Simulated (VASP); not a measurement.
Runs of VASP 6.6.1 on Al. The structure is that of space group Fm-3m (No. 225), or close to it. The cells are those of the table. 

| cell | gap on the mesh (eV) | pressure (GPa) |
| --- | --- | --- |
| a = 2.732 Å, angles 60.0°, 1 atom | none | 10.5 |
| a = 2.847 Å, angles 60.0°, 1 atom | none | (a) |
| a = 2.791 Å, angles 60.0°, 1 atom | none | 2.7 |
| a = 2.875 Å, angles 60.0°, 1 atom | none | -5.0 |
| a = 2.902 Å, angles 60.0°, 1 atom | none | (b) |

Alike in all rows: task single point; level r2SCAN+rVV10; potentials or basis VASP PAW PBE potentials, release 64 (Al); no spin polarisation; k mesh 18 × 18 × 18; cutoff (eV) 550; smearing gaussian 0.1 eV.

Question: Estimate the missing entries.

Answer: (a) -2.8; (b) -6.8.

Caveats: the PAW data sets were made with another functional, which shifts forces and pressure a little; the cell stands under tension (at least some runs); the cell stands under pressure (at least some runs).

A gap of «none» marks levels without a gap at the run's occupations.

Timing: 5 timed runs behind this took 52 to 96 s of wall time each (median 82 s), on one MPI rank of Intel Xeon 8481C. Launch command: `mpirun -np 1 vasp_std > vasp.out`. The hosts were shared with other jobs, which can slow a run.
